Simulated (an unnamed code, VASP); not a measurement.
# One calculation of NiO, two programs

```xyz
2
Lattice="0.0000 2.0913 2.0286 2.0913 0.0000 2.0286 2.0913 2.0913 0.0000" Properties=species:S:1:pos:R:3 pbc="T T T"
Ni    0.0000    0.0000    0.0000
O     2.0913    2.0913    2.0286
```

Change from the starting cell: zz strain of -3 %, PAW files.

Alike in both runs: task electric field gradients; functional PBE; k mesh 17 × 17 × 17; occupations fermi-dirac, width 0.03 eV; collinear spin.

|  | VASP | unnamed code |
| --- | --- | --- |
| version | VASP 6.6.1 | unnamed code |
| potentials or method | VASP PAW PBE potentials, release 64 (Ni, O) | PAW with the unnamed code's default frozen-core files, scalar-relativistic |
| plane-wave cutoff (eV) | 520 | 420 |
| valence electrons in the cell | 16 | 24 |

|  | VASP | unnamed code | unnamed code less VASP |
| --- | --- | --- | --- |
| pressure (GPa) | 10.1 | 10.5 | +0.42 |
| traceless stress, the component that is largest in VASP (GPa) | 2.88 | 2.77 | -0.111 |
| net moment per atom (μB) | 0.81 | 0.83 | +0.022 |
| size of the moment on the site where the two differ most (μB) | 0.24 | 0.26 | +0.020 |
| size of Vzz on the site where it differs most (V/Å²) | 5.8 | 6.2 | +0.40 |

Site moments also hang on the region over which each program counts them. VASP's potentials hold 16 valence electrons a cell and the unnamed code's 24, so a difference there can come from the potentials and not from the codes.

Time and hardware:

|  | VASP | unnamed code |
| --- | --- | --- |
| wall time | not given | 20 s |
| run on | 1 core | 1 thread |
| processor | Intel Xeon Platinum 8375C (Ice Lake) | Intel Xeon Platinum 8488C (Sapphire Rapids) |
| launch command | `mpirun -np 1 vasp_std > vasp.out` | `dft run input.yaml --threads 1 --pin off --max-ram 3072MiB --backend cpu --events-out ev --progress --plain --runs-dir out` |

Each run was timed once on a host shared with other jobs, which can slow it. A run may also have computed things that aren't shown. The unnamed code was a development build.
